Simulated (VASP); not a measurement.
AlCu3: single point with LDA

AlCu3:

```
Al Cu
1.0
     0.00000    2.95907    2.95907
     2.95907    0.00000    2.95907
     2.95907    2.95907    0.00000
Al Cu
1 3
Direct
  0.00000 0.00000 0.00000
  0.50000 0.50000 0.50000
  0.25000 0.25000 0.25000
  0.75000 0.75000 0.75000
```

```yaml
Program: VASP 6.6.1
Task: single point
Functional: LDA
Potentials_or_basis: VASP PAW LDA potentials, release 64 (Al, Cu)
Cutoff: 520 eV
k_mesh: 14 × 14 × 14
Occupations: gaussian, width 0.15 eV
Spin: no spin polarisation
Dipole_correction: no
Further_INCAR_settings: ALGO = Fast; EDIFF = 1e-06; NBANDS = 26
```

* Pressure: -13.6 GPa
* Band gap on the k mesh: zero (bands 18 and 19 overlap by 5.62 eV)

Levels at points of the mesh, in eV from the Fermi level:
| k point | band 15 | band 16 | band 17 | band 18 | band 19 | band 20 | band 21 | band 22 |
| --- | --- | --- | --- | --- | --- | --- | --- | --- |
| (0.00, 0.00, 0.00) | -2.45 | -2.45 | 3.65 | 3.65 | 3.65 | 3.86 | 3.86 | 3.86 |
| (0.50, 0.00, 0.00) | -2.41 | -2.41 | -2.15 | 2.62 | 2.62 | 2.70 | 2.70 | 3.16 |
| (0.50, 0.50, 0.00) | -2.33 | -2.29 | -2.12 | -1.94 | -1.94 | 1.71 | 1.94 | 10.42 |

It took 3 min on 1 thread of AMD EPYC 7R13 Processor (Zen 3), with other jobs on the host, peak memory 0.2 GiB.

Caveat: the cell stands under tension.
